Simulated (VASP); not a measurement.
# InSb in VASP: further runs

Runs on InSb. Level: PBEsol. Tasks: single point.

Program: VASP 6.6.1. These are calculated values, not measurements. Logs are shortened: lines on timing, memory, paths and dates and some standing lists are left out, and cuts for length are marked.

**1. The cell of the first run**

Symmetry: F-43m, No. 216, cubic system. Conventional cell: a = 6.575 Å, b = 6.575 Å, c = 6.575 Å, α = 90.00°, β = 90.00°, γ = 90.00°. In (site symmetry -43m) has 4 Sb at 2.85 Å within 3.8 Å. Sb (site symmetry -43m) has 4 In at 2.85 Å within 3.8 Å.

**2. Single point, PBEsol (strain +0.015 along x and y, +0.015 along z)**

INCAR

```
PREC = Accurate ; ENCUT = 520
EDIFF = 1E-6 ; ISMEAR = 0
SIGMA = 0.15 ; LREAL = False
LASPH = True ; NELM = 80
ALGO = Normal ; ISIF = 2
LWAVE = False ; LCHARG = False
GGA = PS ; NBANDS = 16
```

KPOINTS

```
regular mesh
0
Gamma
  12 12 12
```

POSCAR

```
InSb
1.0
    0.0000000000      3.2876865000      3.2876865000
    3.2876865000      0.0000000000      3.2876865000
    3.2876865000      3.2876865000      0.0000000000
In Sb
1 1
Direct
    0.0000000000      0.0000000000      0.0000000000
    0.7500000000      0.7500000000      0.7500000000
```

Potentials or basis: VASP PAW PBE potentials, release 64 (In_d, Sb).

The run is started by

```bash
> cat potpaw_PBE.64/In_d/POTCAR potpaw_PBE.64/Sb/POTCAR > POTCAR
> mpirun -np 1 vasp_std > vasp.out
```

OUTCAR:

```text
PREC = Accurate
   ENCUT = 520
   EDIFF = 1E-6
   ISMEAR = 0
   LREAL = False
   LASPH = True
   NELM = 80
   ISIF = 2
   GGA = PS

 ion  position               nearest neighbor table
   1  0.000  0.000  0.000-   2 2.85   2 2.85   2 2.85   2 2.85
   2  0.750  0.750  0.750-   1 2.85   1 2.85   1 2.85   1 2.85

  LATTYP: Found a face centered cubic cell.
 ALAT       =     6.5753730000

  Lattice vectors:

 A1 = (   0.0000000000,   3.2876865000,   3.2876865000)
 A2 = (   3.2876865000,   0.0000000000,   3.2876865000)
 A3 = (   3.2876865000,   3.2876865000,   0.0000000000)

Analysis of symmetry for initial positions (statically):
=====================================================================
 Subroutine PRICEL returns:
 Original cell was already a primitive cell.

 Routine SETGRP: Setting up the symmetry group for a
 face centered cubic supercell.

 Subroutine GETGRP returns: Found 24 space group operations
 (whereof 24 operations were pure point group operations)
 out of a pool of 48 trial point group operations.

The static configuration has the point symmetry T_d .

Analysis of symmetry for dynamics (positions and initial velocities):
=====================================================================
 Subroutine PRICEL returns:
 Original cell was already a primitive cell.

 Routine SETGRP: Setting up the symmetry group for a
 face centered cubic supercell.

 Subroutine GETGRP returns: Found 24 space group operations
 (whereof 24 operations were pure point group operations)
 out of a pool of 48 trial point group operations.

The dynamic configuration has the point symmetry T_d .

 Subroutine INISYM returns: Found 24 space group operations
 (whereof 24 operations are pure point group operations),
 and found     1 'primitive' translations

----------------------------------------------------------------------------------------

                                     Primitive cell

  volume of cell :      71.0724

  direct lattice vectors                    reciprocal lattice vectors
     0.000000000  3.287686500  3.287686500    -0.152082627  0.152082627  0.152082627
     3.287686500  0.000000000  3.287686500     0.152082627 -0.152082627  0.152082627
     3.287686500  3.287686500  0.000000000     0.152082627  0.152082627 -0.152082627

  length of vectors
     4.649490837  4.649490837  4.649490837     0.263414837  0.263414837  0.263414837

  position of ions in fractional coordinates (direct lattice)
     0.000000000  0.000000000  0.000000000
     0.750000000  0.750000000  0.750000000

  ion indices of the primitive-cell ions
   primitive index   ion index
                 1           1
                 2           2

----------------------------------------------------------------------------------------

 KPOINTS: regular mesh

Automatic generation of k-mesh.
 Grid dimensions read from file:
 generate k-points for:   12   12   12

 Generating k-lattice:

  Cartesian coordinates                     Fractional coordinates (reciprocal lattice)
    -0.012673552  0.012673552  0.012673552     0.083333333  0.000000000  0.000000000
     0.012673552 -0.012673552  0.012673552     0.000000000  0.083333333  0.000000000
     0.012673552  0.012673552 -0.012673552     0.000000000  0.000000000  0.083333333

  Length of vectors
     0.021951236  0.021951236  0.021951236

  Shift w.r.t. Gamma in fractional coordinates (k-lattice)
     0.000000000  0.000000000  0.000000000

 Subroutine IBZKPT returns following result:
 ===========================================

 Found     72 irreducible k-points:

 Following reciprocal coordinates:
            Coordinates               Weight
  0.000000  0.000000  0.000000      1.000000
  0.083333  0.000000  0.000000      8.000000
  0.166667  0.000000  0.000000      8.000000
  0.250000  0.000000  0.000000      8.000000
  0.333333  0.000000  0.000000      8.000000
  0.416667  0.000000  0.000000      8.000000
[... 16 lines left out ...]
  0.500000  0.166667  0.000000     24.000000
 -0.416667  0.166667  0.000000     24.000000
 [... further k-points ...]
   k-points           NKPTS =     72   k-points in BZ     NKDIM =     72   number of bands    NBANDS=     16
   number of dos      NEDOS =    301   number of ions     NIONS =      2
   total plane-waves  NPLWV =  46656
   dimension x,y,z NGX =    36 NGY =   36 NGZ =   36
   dimension x,y,z NGXF=    72 NGYF=   72 NGZF=   72
   ions per type =               1   1
   NGX,Y,Z   is equivalent  to a cutoff of  12.87, 12.87, 12.87 a.u.
   NGXF,Y,Z  is equivalent  to a cutoff of  25.74, 25.74, 25.74 a.u.
 SYSTEM =  unknown system
   PREC   = accura    normal or accurate (medium, high low for compatibility)
   ISTART =      0    job   : 0-new  1-cont  2-samecut
   ICHARG =      2    charge: 1-file 2-atom 10-const
   ISPIN  =      1    spin polarized calculation?
   LNONCOLLINEAR =      F non collinear calculations
   LSORBIT =      F    spin-orbit coupling
   LASPH  =      T    aspherical Exc in radial PAW
   ENCUT  =  520.0 eV  38.22 Ry    6.18 a.u.   8.64  8.64  8.64*2*pi/ulx,y,z
   NELM   =     80;   NELMIN=  2; NELMDL= -5     # of ELM steps
   EDIFF  = 0.1E-05   stopping-criterion for ELM
   LREAL  =      F    real-space projection
   EDIFFG = 0.1E-04   stopping-criterion for IOM
   NSW    =      0    number of steps for IOM
   IBRION =     -1    ionic relax: 0-MD 1-quasi-New 2-CG
   NFREE  =      0    steps in history (QN), initial steepest desc. (CG)
   ISIF   =      2    stress and relaxation
   ISYM   =      2    0-nonsym 1-usesym 2-fastsym
   POTIM  = 0.5000    time-step for ionic-motion
   TEBEG  =    0.0;   TEEND  =   0.0 temperature during run
   PSTRESS=    0.0 pullay stress
   NELECT =      18.0000    total number of electrons
   NUPDOWN=      -1.0000    fix difference up-down
   EMIN   =  10.00;   EMAX   =-10.00  energy-range for DOS
   EFERMI =   0.00;   METHOD = LEGACY
   ISMEAR =     0;   SIGMA  =   0.15  broadening in eV -4-tet -1-fermi 0-gaus
   EFERMI_NEDOS =   21; number of points for ismear=-14 and -15
   IALGO  =     38    algorithm
   IMIX   =      4    mixing-type and parameters
     AMIX     =   0.40;   BMIX     =  1.00
     AMIX_MAG =   1.60;   BMIX_MAG =  1.00
  volume/ion in A,a.u.               =      35.54       239.81
  Fermi-wavevector in a.u.,A,eV,Ry     =   1.035775  1.957330 14.596726  1.072829
  Thomas-Fermi vector in A             =   2.170134
   LORBIT       =      0    0 simple, 1 ext, 2 COOP (PROOUT), +10 PAW based schemes
   GGA     = PS    functional components
   LHFCALC =     F    Hartree Fock is set to
   AEXX    =    0.0000 exact exchange contribution
   IVDW    =     0    specifies the selected vdW correction
   LEPSILON=     F    determine dielectric tensor
   LRPA    =     F    only Hartree local field effects (RPA)
 non-spin polarized calculation
 Gauss-broadening in eV      SIGMA  =   0.15
  energy-cutoff  :      520.00
  volume of cell :       71.07
 maximum number of plane-waves:      1936
   NGX = 17   NGY = 17   NGZ = 17

 number of electron      18.0000002 magnetization

 Free energy of the ion-electron system (eV)
  ---------------------------------------------------
  ext. energy  EPLUGINS =         0.00000000
  ---------------------------------------------------
  free energy    TOTEN  =        -7.69531427 eV

  energy without entropy =       -7.69504228  energy(sigma->0) =       -7.69517827

 E-fermi :   4.6219     XC(G=0):  -8.6818

 val. band max:        4.5053490870   @ k =   0.0000   0.0000   0.0000
 cond. band min:       4.9029303548   @ k =   0.5000   0.0000   0.0000
 fundamental gap:      0.3975812679
 Fermi energy:         4.6219158501

 k-point     1 :       0.0000    0.0000    0.0000
  band No.  band energies     occupation
      1      -9.9448      2.00000
      2      -9.9448      2.00000
      3      -9.9448      2.00000
      4      -9.8701      2.00000
      5      -9.8701      2.00000
      6      -5.9700      2.00000
[... 8 lines left out ...]
     15      12.6994      0.00000
     16      12.6994      0.00000

 k-point     2 :       0.0833    0.0000    0.0000
  band No.  band energies     occupation
      1      -9.9476      2.00000
      2      -9.9435      2.00000
      3      -9.9435      2.00000
      4      -9.8701      2.00000
      5      -9.8701      2.00000
      6      -5.9104      2.00000
[... 8 lines left out ...]
     15      12.1793      0.00000
     16      12.1793      0.00000

 k-point     3 :       0.1667    0.0000    0.0000
  band No.  band energies     occupation
      1      -9.9552      2.00000
      2      -9.9401      2.00000
      3      -9.9401      2.00000
      4      -9.8703      2.00000
      5      -9.8703      2.00000
      6      -5.7364      2.00000
[... 8 lines left out ...]
     15      11.7531      0.00000
     16      11.7531      0.00000

 k-point     4 :       0.2500    0.0000    0.0000
  band No.  band energies     occupation
      1      -9.9654      2.00000
      2      -9.9358      2.00000
      3      -9.9358      2.00000
      4      -9.8701      2.00000
      5      -9.8701      2.00000
      6      -5.4652      2.00000
[... 8 lines left out ...]
     15      11.7183      0.00000
     16      11.7183      0.00000

 k-point     5 :       0.3333    0.0000    0.0000
  band No.  band energies     occupation
      1      -9.9755      2.00000
      2      -9.9319      2.00000
      3      -9.9319      2.00000
      4      -9.8696      2.00000
      5      -9.8696      2.00000
      6      -5.1368      2.00000
[... 8 lines left out ...]
     15      12.1403      0.00000
     16      12.1403      0.00000

 k-point     6 :       0.4167    0.0000    0.0000
  band No.  band energies     occupation
      1      -9.9829      2.00000
      2      -9.9294      2.00000
      3      -9.9294      2.00000
      4      -9.8688      2.00000
      5      -9.8688      2.00000
      6      -4.8361      2.00000
[... 8 lines left out ...]
     15      12.9070      0.00000
     16      12.9070      0.00000

 k-point     7 :       0.5000    0.0000    0.0000
  band No.  band energies     occupation
      1      -9.9856      2.00000
      2      -9.9285      2.00000
      3      -9.9285      2.00000
      4      -9.8685      2.00000
      5      -9.8685      2.00000
      6      -4.7055      2.00000
[... 8 lines left out ...]
     15      13.5322      0.00000
     16      13.5322      0.00000

 k-point     8 :       0.0833    0.0833    0.0000
  band No.  band energies     occupation
      1      -9.9500      2.00000
      2      -9.9423      2.00000
      3      -9.9423      2.00000
      4      -9.8709      2.00000
      5      -9.8695      2.00000
      6      -5.8905      2.00000
[... 8 lines left out ...]
     15      11.5748      0.00000
     16      12.7690      0.00000

 k-point     9 :       0.1667    0.0833    0.0000
  band No.  band energies     occupation
      1      -9.9565      2.00000
      2      -9.9395      2.00000
      3      -9.9390      2.00000
      4      -9.8718      2.00000
      5      -9.8691      2.00000
      6      -5.7542      2.00000
[... 8 lines left out ...]
     15      11.2815      0.00000
     16      12.4364      0.00000
[... 172 lines left out ...]
 k-point    19 :       0.1667    0.1667    0.0000
  band No.  band energies     occupation
      1      -9.9636      2.00000
      2      -9.9355      2.00000
      3      -9.9355      2.00000
      4      -9.8735      2.00000
      5      -9.8680      2.00000
      6      -5.6570      2.00000
[... 8 lines left out ...]
     15      11.6714      0.00000
     16      12.9771      0.00000

 k-point    20 :       0.2500    0.1667    0.0000
  band No.  band energies     occupation
      1      -9.9723      2.00000
      2      -9.9315      2.00000
      3      -9.9310      2.00000
      4      -9.8749      2.00000
      5      -9.8672      2.00000
      6      -5.4532      2.00000
[... 8 lines left out ...]
     15      12.3614      0.00000
     16      12.9094      0.00000

 k-point    21 :       0.3333    0.1667    0.0000
  band No.  band energies     occupation
      1      -9.9806      2.00000
      2      -9.9283      2.00000
      3      -9.9267      2.00000
      4      -9.8755      2.00000
      5      -9.8667      2.00000
      6      -5.1663      2.00000
[... 8 lines left out ...]
     15      12.6536      0.00000
     16      13.0747      0.00000

 k-point    22 :       0.4167    0.1667    0.0000
  band No.  band energies     occupation
      1      -9.9872      2.00000
      2      -9.9261      2.00000
      3      -9.9238      2.00000
      4      -9.8748      2.00000
      5      -9.8666      2.00000
      6      -4.8478      2.00000
[... 8 lines left out ...]
     15      12.8903      0.00000
     16      13.6079      0.00000

 k-point    23 :       0.5000    0.1667    0.0000
  band No.  band energies     occupation
      1      -9.9908      2.00000
      2      -9.9251      2.00000
      3      -9.9227      2.00000
      4      -9.8731      2.00000
      5      -9.8674      2.00000
      6      -4.6008      2.00000
[... 8 lines left out ...]
     15      13.2618      0.00000
     16      13.6270      0.00000

 k-point    24 :      -0.4167    0.1667    0.0000
  band No.  band energies     occupation
      1      -9.9904      2.00000
      2      -9.9251      2.00000
      3      -9.9235      2.00000
      4      -9.8712      2.00000
      5      -9.8690      2.00000
      6      -4.5623      2.00000
[... 8 lines left out ...]
     15      12.6274      0.00000
     16      12.8842      0.00000

 [... further k-points ...]

------------------------ aborting loop because EDIFF is reached ----------------------------------------

  FORCE on cell =-STRESS in cart. coord.  units (eV):
  Direction    XX          YY          ZZ          XY          YZ          ZX
  --------------------------------------------------------------------------------------
  -------------------------------------------------------------------------------------
  Total       -0.4550512     -0.4550512     -0.4550512     -0.0000000      0.0000000      0.0000000
  in kB      -10.2581644    -10.2581644    -10.2581644     -0.0000000      0.0000000      0.0000000
  external PRESSURE =     -10.2581644 kB  Pullay stress =       0.0000000 kB

 VOLUME and BASIS-vectors are now :
 -----------------------------------------------------------------------------
  energy-cutoff  :      520.00
  volume of cell :       71.07
      direct lattice vectors                 reciprocal lattice vectors
     0.000000000  3.287686500  3.287686500    -0.152082627  0.152082627  0.152082627
     3.287686500  0.000000000  3.287686500     0.152082627 -0.152082627  0.152082627
     3.287686500  3.287686500  0.000000000     0.152082627  0.152082627 -0.152082627

 POSITION                                       TOTAL-FORCE (eV/Angst)
 -----------------------------------------------------------------------------------
      0.00000      0.00000      0.00000         0.000000      0.000000      0.000000
      4.93153      4.93153      4.93153        -0.000000     -0.000000     -0.000000
 -----------------------------------------------------------------------------------
    total drift:                                0.000000      0.000000      0.000000

  FREE ENERGIE OF THE ION-ELECTRON SYSTEM (eV)
  ---------------------------------------------------
  free  energy   TOTEN  =        -7.6953142666 eV

  energy  without entropy=       -7.6950422757  energy(sigma->0) =       -7.69517827
```

Run time: 81 s. Hardware: 1 thread of Intel Xeon Platinum 8375C at 2.90GHz (Ice Lake), shared host; peak memory 0.25 GiB.

What came out:

```yaml
Free_energy: -7.6953 eV
Pressure: -1.0 GPa
Band_gap_on_the_k_mesh: zero (filled and empty bands touch)
```

Caveat: the cell differs from its parent crystal (strain +0.015 along x and y, +0.015 along z); semilocal functionals underestimate gaps, and a narrow one can read as zero; the PAW data sets were made with another functional, which shifts forces and pressure a little; spin-orbit coupling is left out, which moves the levels of the heavy elements.

**3. Single point, PBEsol (strain +0.030 along x and y, +0.030 along z)**

INCAR

```
SYSTEM = InSb
ALGO = Normal
EDIFF = 1E-7
ENCUT = 520
GGA = PS
ISIF = 2
ISMEAR = 0
LASPH = .TRUE.
LCHARG = .FALSE.
LREAL = .FALSE.
LWAVE = .FALSE.
NBANDS = 16
NELM = 80
PREC = Accurate
SIGMA = 0.15
```

KPOINTS

```
k-points
0
G
  12 12 12
  0 0 0
```

POSCAR

```
InSb
1.0
    0.0000000000      3.3362730000      3.3362730000
    3.3362730000      0.0000000000      3.3362730000
    3.3362730000      3.3362730000      0.0000000000
In Sb
1 1
Direct
    0.0000000000      0.0000000000      0.0000000000
    0.7500000000      0.7500000000      0.7500000000
```

Potentials or basis: VASP PAW PBE potentials, release 64 (In_d, Sb).

The run is started by

```bash
> cat potpaw_PBE.64/In_d/POTCAR potpaw_PBE.64/Sb/POTCAR > POTCAR
> mpirun -np 1 vasp_std > vasp.out
```

Run time: 2 min. Hardware: 1 thread of Intel Xeon Platinum 8375C at 2.90GHz (Ice Lake), shared host; peak memory 0.25 GiB.

Results (log left out):

* Free energy: -7.6599 eV
* Pressure: -2.5 GPa
* Band gap on the k mesh: zero (filled and empty bands touch)

Levels at points of the mesh, in eV from the Fermi level:
| k point | band 7 | band 8 | band 9 | band 10 | band 11 | band 12 |
| --- | --- | --- | --- | --- | --- | --- |
| (0.00, 0.00, 0.00) | -0.86 | -0.12 | -0.12 | -0.12 | 2.82 | 2.82 |
| (0.50, 0.00, 0.00) | -5.39 | -1.00 | -1.00 | 0.21 | 3.64 | 3.64 |
| (0.50, 0.50, 0.00) | -5.70 | -2.12 | -2.12 | 1.19 | 1.29 | 7.49 |

Caveat: the cell differs from its parent crystal (strain +0.030 along x and y, +0.030 along z); semilocal functionals underestimate gaps, and a narrow one can read as zero; the PAW data sets were made with another functional, which shifts forces and pressure a little; spin-orbit coupling is left out, which moves the levels of the heavy elements.

[end of part 1 of 2]

The gap in the log of VASP goes by the Fermi energy; the results here count the filled bands.